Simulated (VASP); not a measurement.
# Ga3S2 (Pm-3m) in VASP: single point with PBE

Aim: the single point of Ga3S2 with PBE.

All numbers are computed with VASP 6.6.1; they aren't measurements. Logs are shortened: lines on timing, memory, paths and dates and some standing lists are left out, and cuts for length are marked.

## Step 1: The cell of the first run

It takes space group Pm-3m (No. 221, cubic). Conventional cell: a = 5.091 Å, b = 5.091 Å, c = 5.091 Å, α = 90.00°, β = 90.00°, γ = 90.00°. Within 3.4 Å of Ga (site symmetry 4/mmm) lie 2 S at 2.55 Å. S (site symmetry m-3m) has 12 Ga at 3.60 Å and 8 S at 4.41 Å within 4.7 Å. Within 3.4 Å of S (site symmetry m-3m) lie 6 Ga at 2.55 Å.

The cell was generated, and may not be a known phase.

## Step 2: Single point, PBE

INCAR reads:

```
ALGO = Normal ; EDIFF = 1E-6
ENCUT = 500 ; GGA = PE
GGA_COMPAT = F ; ISIF = 2
ISMEAR = 0 ; LASPH = T
LCHARG = T ; LELF = T
LREAL = F ; LVHAR = T
LWAVE = F ; NBANDS = 34
NELM = 120 ; PREC = Accurate
SIGMA = 0.2
```

KPOINTS reads:

```
k-points
0
Gamma
  3 3 3
```

POSCAR reads:

```
Ga3S2
1.0
    5.0914918504      0.0000000000      0.0000000000
    0.0000000000      5.0914918504      0.0000000000
    0.0000000000      0.0000000000      5.0914918504
Ga S
3 2
Direct
    0.0000000000      0.5000000000      0.5000000000
    0.5000000000      0.0000000000      0.5000000000
    0.5000000000      0.5000000000      0.0000000000
    0.0000000000      0.0000000000      0.0000000000
    0.5000000000      0.5000000000      0.5000000000
```

Potentials or basis: VASP PAW PBE potentials, release 64 (Ga_d, S).

Command:

```sh
$ cat potpaw_PBE.64/Ga_d/POTCAR potpaw_PBE.64/S/POTCAR > POTCAR
$ mpirun -np 1 vasp_std > vasp.out
```

OUTCAR:

```text
EDIFF = 1E-6
   ENCUT = 500
   GGA = PE
   ISIF = 2
   ISMEAR = 0
   LASPH = T
   LREAL = F
   NELM = 120
   PREC = Accurate

 ion  position               nearest neighbor table
   1  0.000  0.500  0.500-   5 2.55   5 2.55
   2  0.500  0.000  0.500-   5 2.55   5 2.55
   3  0.500  0.500  0.000-   5 2.55   5 2.55
   4  0.000  0.000  0.000-
   5  0.500  0.500  0.500-   1 2.55   2 2.55   3 2.55   3 2.55   2 2.55   1 2.55

  LATTYP: Found a simple cubic cell.
 ALAT       =     5.0914918504

  Lattice vectors:

 A1 = (   5.0914918504,   0.0000000000,   0.0000000000)
 A2 = (   0.0000000000,   5.0914918504,   0.0000000000)
 A3 = (   0.0000000000,   0.0000000000,   5.0914918504)

Analysis of symmetry for initial positions (statically):
=====================================================================
 Subroutine PRICEL returns:
 Original cell was already a primitive cell.

 Routine SETGRP: Setting up the symmetry group for a
 simple cubic supercell.

 Subroutine GETGRP returns: Found 48 space group operations
 (whereof 48 operations were pure point group operations)
 out of a pool of 48 trial point group operations.

The static configuration has the point symmetry O_h .

Analysis of symmetry for dynamics (positions and initial velocities):
=====================================================================
 Subroutine PRICEL returns:
 Original cell was already a primitive cell.

 Routine SETGRP: Setting up the symmetry group for a
 simple cubic supercell.

 Subroutine GETGRP returns: Found 48 space group operations
 (whereof 48 operations were pure point group operations)
 out of a pool of 48 trial point group operations.

The dynamic configuration has the point symmetry O_h .

 Subroutine INISYM returns: Found 48 space group operations
 (whereof 48 operations are pure point group operations),
 and found     1 'primitive' translations

----------------------------------------------------------------------------------------

                                     Primitive cell

  volume of cell :     131.9882

  direct lattice vectors                    reciprocal lattice vectors
     5.091491850  0.000000000  0.000000000     0.196406089  0.000000000  0.000000000
     0.000000000  5.091491850  0.000000000     0.000000000  0.196406089  0.000000000
     0.000000000  0.000000000  5.091491850     0.000000000  0.000000000  0.196406089

  length of vectors
     5.091491850  5.091491850  5.091491850     0.196406089  0.196406089  0.196406089

  position of ions in fractional coordinates (direct lattice)
     0.000000000  0.500000000  0.500000000
     0.500000000  0.000000000  0.500000000
     0.500000000  0.500000000  0.000000000
     0.000000000  0.000000000  0.000000000
     0.500000000  0.500000000  0.500000000

  ion indices of the primitive-cell ions
   primitive index   ion index
                 1           1
                 2           2
                 3           3
                 4           4
                 5           5

----------------------------------------------------------------------------------------

 KPOINTS: k-points

Automatic generation of k-mesh.
 Grid dimensions read from file:
 generate k-points for:    3    3    3

 Generating k-lattice:

  Cartesian coordinates                     Fractional coordinates (reciprocal lattice)
     0.065468696  0.000000000  0.000000000     0.333333333  0.000000000  0.000000000
     0.000000000  0.065468696  0.000000000     0.000000000  0.333333333  0.000000000
     0.000000000  0.000000000  0.065468696     0.000000000  0.000000000  0.333333333

  Length of vectors
     0.065468696  0.065468696  0.065468696

  Shift w.r.t. Gamma in fractional coordinates (k-lattice)
     0.000000000  0.000000000  0.000000000

 Subroutine IBZKPT returns following result:
 ===========================================

 Found      4 irreducible k-points:

 Following reciprocal coordinates:
            Coordinates               Weight
  0.000000  0.000000  0.000000      1.000000
  0.333333  0.000000  0.000000      6.000000
  0.333333  0.333333  0.000000     12.000000
  0.333333  0.333333  0.333333      8.000000
   k-points           NKPTS =      4   k-points in BZ     NKDIM =      4   number of bands    NBANDS=     34
   number of dos      NEDOS =    301   number of ions     NIONS =      5
   total plane-waves  NPLWV =  64000
   dimension x,y,z NGX =    40 NGY =   40 NGZ =   40
   dimension x,y,z NGXF=    80 NGYF=   80 NGZF=   80
   ions per type =               3   2
   NGX,Y,Z   is equivalent  to a cutoff of  13.06, 13.06, 13.06 a.u.
   NGXF,Y,Z  is equivalent  to a cutoff of  26.12, 26.12, 26.12 a.u.
 SYSTEM =  unknown system
   PREC   = accura    normal or accurate (medium, high low for compatibility)
   ISTART =      0    job   : 0-new  1-cont  2-samecut
   ICHARG =      2    charge: 1-file 2-atom 10-const
   ISPIN  =      1    spin polarized calculation?
   LNONCOLLINEAR =      F non collinear calculations
   LSORBIT =      F    spin-orbit coupling
   LASPH  =      T    aspherical Exc in radial PAW
   ENCUT  =  500.0 eV  36.75 Ry    6.06 a.u.   9.28  9.28  9.28*2*pi/ulx,y,z
   NELM   =    120;   NELMIN=  2; NELMDL= -5     # of ELM steps
   EDIFF  = 0.1E-05   stopping-criterion for ELM
   LREAL  =      F    real-space projection
   EDIFFG = 0.1E-04   stopping-criterion for IOM
   NSW    =      0    number of steps for IOM
   IBRION =     -1    ionic relax: 0-MD 1-quasi-New 2-CG
   NFREE  =      0    steps in history (QN), initial steepest desc. (CG)
   ISIF   =      2    stress and relaxation
   ISYM   =      2    0-nonsym 1-usesym 2-fastsym
   POTIM  = 0.5000    time-step for ionic-motion
   TEBEG  =    0.0;   TEEND  =   0.0 temperature during run
   PSTRESS=    0.0 pullay stress
   NELECT =      51.0000    total number of electrons
   NUPDOWN=      -1.0000    fix difference up-down
   EMIN   =  10.00;   EMAX   =-10.00  energy-range for DOS
   EFERMI =   0.00;   METHOD = LEGACY
   ISMEAR =     0;   SIGMA  =   0.20  broadening in eV -4-tet -1-fermi 0-gaus
   EFERMI_NEDOS =   21; number of points for ismear=-14 and -15
   IALGO  =     38    algorithm
   IMIX   =      4    mixing-type and parameters
     AMIX     =   0.40;   BMIX     =  1.00
     AMIX_MAG =   1.60;   BMIX_MAG =  1.00
  volume/ion in A,a.u.               =      26.40       178.14
  Fermi-wavevector in a.u.,A,eV,Ry     =   1.192394  2.253298 19.344815  1.421804
  Thomas-Fermi vector in A             =   2.328433
   LORBIT       =      0    0 simple, 1 ext, 2 COOP (PROOUT), +10 PAW based schemes
   GGA     = PE    functional components
   LHFCALC =     F    Hartree Fock is set to
   AEXX    =    0.0000 exact exchange contribution
   IVDW    =     0    specifies the selected vdW correction
   LEPSILON=     F    determine dielectric tensor
   LRPA    =     F    only Hartree local field effects (RPA)
 non-spin polarized calculation
 Gauss-broadening in eV      SIGMA  =   0.20
  energy-cutoff  :      500.00
  volume of cell :      131.99
 maximum number of plane-waves:      3407
 NGX is ok and might be reduce to    40

 number of electron      51.0000041 magnetization

 Free energy of the ion-electron system (eV)
  ---------------------------------------------------
  ext. energy  EPLUGINS =         0.00000000
  ---------------------------------------------------
  free energy    TOTEN  =       -14.96050132 eV

  energy without entropy =      -14.80391911  energy(sigma->0) =      -14.88221021

 E-fermi :   2.2907     XC(G=0):  -8.9272

 val. band max:        2.2277414018   @ k =   0.3333   0.3333   0.0000
 cond. band min:       2.2917835153   @ k =   0.3333   0.3333   0.0000
 fundamental gap:      0.0640421134
 Fermi energy:         2.2907304685

 k-point     1 :       0.0000    0.0000    0.0000
  band No.  band energies     occupation
      1     -12.6770      2.00000
      2     -12.1592      2.00000
      3     -12.1592      2.00000
      4     -12.1523      2.00000
      5     -12.1523      2.00000
      6     -12.1523      2.00000
      7     -12.1295      2.00000
      8     -12.1295      2.00000
      9     -12.1295      2.00000
     10     -12.1186      2.00000
     11     -12.0995      2.00000
     12     -12.0995      2.00000
     13     -12.0636      2.00000
     14     -12.0636      2.00000
     15     -12.0636      2.00000
     16     -10.5602      2.00000
     17      -8.4833      2.00000
     18      -2.2397      2.00000
     19      -2.2397      2.00000
     20      -2.2397      2.00000
     21      -1.5557      2.00000
     22      -1.2039      2.00000
     23      -1.2039      2.00000
     24       1.2628      2.00000
     25       1.2628      2.00000
     26       1.2628      2.00000
     27       6.2164      0.00000
     28       6.2164      0.00000
     29       6.2164      0.00000
     30       6.6397      0.00000
     31       6.6397      0.00000
     32       6.6397      0.00000
     33       8.3802      0.00000
     34       8.3802      0.00000

 k-point     2 :       0.3333    0.0000    0.0000
  band No.  band energies     occupation
      1     -12.5612      2.00000
      2     -12.1581      2.00000
      3     -12.1503      2.00000
      4     -12.1469      2.00000
      5     -12.1431      2.00000
      6     -12.1431      2.00000
      7     -12.1348      2.00000
      8     -12.1293      2.00000
      9     -12.1265      2.00000
     10     -12.1210      2.00000
     11     -12.1210      2.00000
     12     -12.0992      2.00000
     13     -12.0849      2.00000
     14     -12.0849      2.00000
     15     -12.0636      2.00000
     16     -10.5823      2.00000
     17      -8.5227      2.00000
     18      -3.8491      2.00000
     19      -2.0848      2.00000
     20      -2.0848      2.00000
     21      -1.9139      2.00000
     22      -1.0913      2.00000
     23       1.1632      2.00000
     24       1.1632      2.00000
     25       1.8003      1.99948
     26       2.1206      1.77113
     27       4.8962      0.00000
     28       5.3053      0.00000
     29       5.3053      0.00000
     30       5.4815      0.00000
     31       5.8829      0.00000
     32       5.8829      0.00000
     33       7.8215      0.00000
     34       8.7864      0.00000

 k-point     3 :       0.3333    0.3333    0.0000
  band No.  band energies     occupation
      1     -12.4372      2.00000
      2     -12.1539      2.00000
      3     -12.1538      2.00000
      4     -12.1469      2.00000
      5     -12.1423      2.00000
      6     -12.1412      2.00000
      7     -12.1335      2.00000
      8     -12.1326      2.00000
      9     -12.1301      2.00000
     10     -12.1297      2.00000
     11     -12.1186      2.00000
     12     -12.1007      2.00000
     13     -12.0895      2.00000
     14     -12.0858      2.00000
     15     -12.0790      2.00000
     16     -10.6426      2.00000
     17      -8.4935      2.00000
     18      -3.9267      2.00000
     19      -3.8742      2.00000
     20      -1.9545      2.00000
     21      -1.4155      2.00000
     22       1.0223      2.00000
     23       1.0362      2.00000
     24       1.2913      2.00000
     25       2.2277      1.34397
     26       2.2918      0.99406
     27       3.2534      0.00000
     28       4.5659      0.00000
     29       4.8946      0.00000
     30       5.4790      0.00000
     31       6.1432      0.00000
     32       7.4913      0.00000
     33       7.8145      0.00000
     34       7.9730      0.00000

 k-point     4 :       0.3333    0.3333    0.3333
  band No.  band energies     occupation
      1     -12.3117      2.00000
      2     -12.1560      2.00000
      3     -12.1547      2.00000
      4     -12.1547      2.00000
      5     -12.1509      2.00000
      6     -12.1509      2.00000
      7     -12.1426      2.00000
      8     -12.1324      2.00000
      9     -12.1324      2.00000
     10     -12.1234      2.00000
     11     -12.1001      2.00000
     12     -12.1001      2.00000
     13     -12.0870      2.00000
     14     -12.0870      2.00000
     15     -12.0795      2.00000
     16     -10.7330      2.00000
     17      -8.4555      2.00000
     18      -3.8386      2.00000
     19      -3.7446      2.00000
     20      -3.7446      2.00000
     21       0.4366      2.00000
     22       0.4366      2.00000
     23       0.8055      2.00000
     24       2.0758      1.87145
     25       2.1413      1.70928
     26       2.1413      1.70928
     27       3.6976      0.00000
     28       4.4507      0.00000
     29       4.4507      0.00000
     30       7.1560      0.00000
     31       7.1560      0.00000
     32       7.8387      0.00000
     33       7.8839      0.00000
     34       8.0025      0.00000

------------------------ aborting loop because EDIFF is reached ----------------------------------------

  FORCE on cell =-STRESS in cart. coord.  units (eV):
  Direction    XX          YY          ZZ          XY          YZ          ZX
  --------------------------------------------------------------------------------------
  -------------------------------------------------------------------------------------
  Total        0.0666386      0.0666386      0.0666386     -0.0000000      0.0000000     -0.0000000
  in kB        0.8089118      0.8089118      0.8089118     -0.0000000      0.0000000     -0.0000000
  external PRESSURE =       0.8089118 kB  Pullay stress =       0.0000000 kB

 VOLUME and BASIS-vectors are now :
 -----------------------------------------------------------------------------
  energy-cutoff  :      500.00
  volume of cell :      131.99
      direct lattice vectors                 reciprocal lattice vectors
     5.091491850  0.000000000  0.000000000     0.196406089  0.000000000  0.000000000
     0.000000000  5.091491850  0.000000000     0.000000000  0.196406089  0.000000000
     0.000000000  0.000000000  5.091491850     0.000000000  0.000000000  0.196406089

 POSITION                                       TOTAL-FORCE (eV/Angst)
 -----------------------------------------------------------------------------------
      0.00000      2.54575      2.54575         0.000000      0.000000      0.000000
      2.54575      0.00000      2.54575         0.000000      0.000000      0.000000
      2.54575      2.54575      0.00000         0.000000      0.000000      0.000000
      0.00000      0.00000      0.00000         0.000000      0.000000      0.000000
      2.54575      2.54575      2.54575         0.000000      0.000000      0.000000
 -----------------------------------------------------------------------------------
    total drift:                               -0.000000     -0.000000     -0.000000

  FREE ENERGIE OF THE ION-ELECTRON SYSTEM (eV)
  ---------------------------------------------------
  free  energy   TOTEN  =       -14.9605013214 eV

  energy  without entropy=      -14.8039191078  energy(sigma->0) =      -14.88221021
```

It took 26 s on 1 thread of Intel Xeon 8481C, shared host; peak memory 0.24 GiB.

Results:

```
Free energy            : -14.9605 eV
Pressure               : 0.1 GPa
Band gap on the k mesh : zero (an odd number of electrons rules out a gap without spin polarisation)
```

Levels at points of the mesh, in eV from the Fermi level:
| k point | band 24 | band 25 | band 26 | band 27 | band 28 | band 29 |
| --- | --- | --- | --- | --- | --- | --- |
| (0.00, 0.00, 0.00) | -1.03 | -1.03 | -1.03 | 3.93 | 3.93 | 3.93 |

Caveat: the k points lie up to 0.41 Å⁻¹ apart, too coarse for converged energies and pressures of a metal.

The gap in the log of VASP goes by the Fermi energy; the results here count the filled bands.